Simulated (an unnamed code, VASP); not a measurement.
Given: the input of a run of VASP 6.6.1 on Si2W.

File INCAR:

```
  ALGO = Normal
  EDIFF = 1E-7
  EDIFFG = -0.01
  ENCUT = 520
  GGA = PE
  IBRION = 2
  ISIF = 2
  ISMEAR = -1
  LASPH = True
  LCHARG = False
  LREAL = False
  LWAVE = False
  NELM = 80
  NSW = 60
  PREC = Accurate
  SIGMA = 0.05
```

File KPOINTS:

```
k-points
0
Gamma
  5 5 3
```

POSCAR

```
Si2W
1.0
    4.4321782868      0.0000000000      0.0000000000
   -2.2160891435      3.8383789905      0.0000000000
    0.0000000000      0.0000000000      6.6532220000
W Si
3 6
Direct
    0.5000000000      0.0000000000      0.5000000000
    0.5000000000      0.5000000000      0.8333333333
    0.0000000000      0.5000000000      0.1666666667
    0.3272520000      0.1636260000      0.1666666667
    0.8363740000      0.1636260000      0.8333333333
    0.1636260000      0.3272520000      0.5000000000
    0.6727480000      0.8363740000      0.1666666667
    0.1636260000      0.8363740000      0.8333333333
    0.8363740000      0.6727480000      0.5000000000
```

Potentials or basis: VASP PAW PBE potentials, release 64 (W_sv, Si).

The run is started by

```console
$ cat potpaw_PBE.64/W_sv/POTCAR potpaw_PBE.64/Si/POTCAR > POTCAR
$ mpirun -np 1 vasp_std > vasp.out
```

Set up the same calculation for the unnamed code. Potentials there: unnamed-code PAW.

As run (the cutoff follows the program's own potentials):

The input input.yaml:

```yaml
crystal:
  lattice:
    - [4.4321782868, 0.0, 0.0]
    - [-2.2160891435, 3.8383789905, 0.0]
    - [0.0, 0.0, 6.653222]
  atoms:
    - { symbol: W, position: [0.5, 0.0, 0.5] }
    - { symbol: W, position: [0.5, 0.5, 0.8333333333] }
    - { symbol: W, position: [0.0, 0.5, 0.1666666667] }
    - { symbol: Si, position: [0.327252, 0.163626, 0.1666666667] }
    - { symbol: Si, position: [0.836374, 0.163626, 0.8333333333] }
    - { symbol: Si, position: [0.163626, 0.327252, 0.5] }
    - { symbol: Si, position: [0.672748, 0.836374, 0.1666666667] }
    - { symbol: Si, position: [0.163626, 0.836374, 0.8333333333] }
    - { symbol: Si, position: [0.836374, 0.672748, 0.5] }
hamiltonian:
  xc: pbe
  pseudopotentials: { kind: paw }
kpoints:
  mp_grid: { grid: [5, 5, 3] }
scf:
  occupations: { method: fermi_dirac, width: 0.05 }
output:
  forces: true
  stress: true
  eigenvalues: true
relax:
  f_tol: 0.01
  max_steps: 40
```

Potentials or basis: unnamed-code PAW.

Command:

```console
$ dft run input.yaml --threads 4 --pin off --max-ram 11264MiB --backend cpu --events-out ev --progress --plain --runs-dir out
```

Both were run:

|  | VASP | unnamed code | unnamed code less VASP |
| --- | --- | --- | --- |
| gap on the k mesh at the Fermi level, each at its own relaxed structure (eV) | 0.74 | 0.74 | +0.003 |

Spin-orbit coupling is off throughout. Noted on the unnamed code's run: odd divisions of the mesh miss points on the zone boundary, where band edges often lie, so the gap on the mesh can be too wide.

Cost of the runs:

|  | VASP | unnamed code |
| --- | --- | --- |
| wall time | not given | 4.6 s |
| run on | 1 core | 4 threads |
| processor | Intel Xeon Platinum 8259CL (Skylake/Cascade Lake) | Arm Neoverse V1 |
| launch command | `mpirun -np 1 vasp_std > vasp.out` | `dft run input.yaml --threads 4 --pin off --max-ram 11264MiB --backend cpu --events-out ev --progress --plain --runs-dir out` |

Each run was timed once on a host shared with other jobs, which can slow it. The unnamed code's time covers its whole relaxation, of 3 steps. The unnamed code was a development build. These times show the scale of the cost.
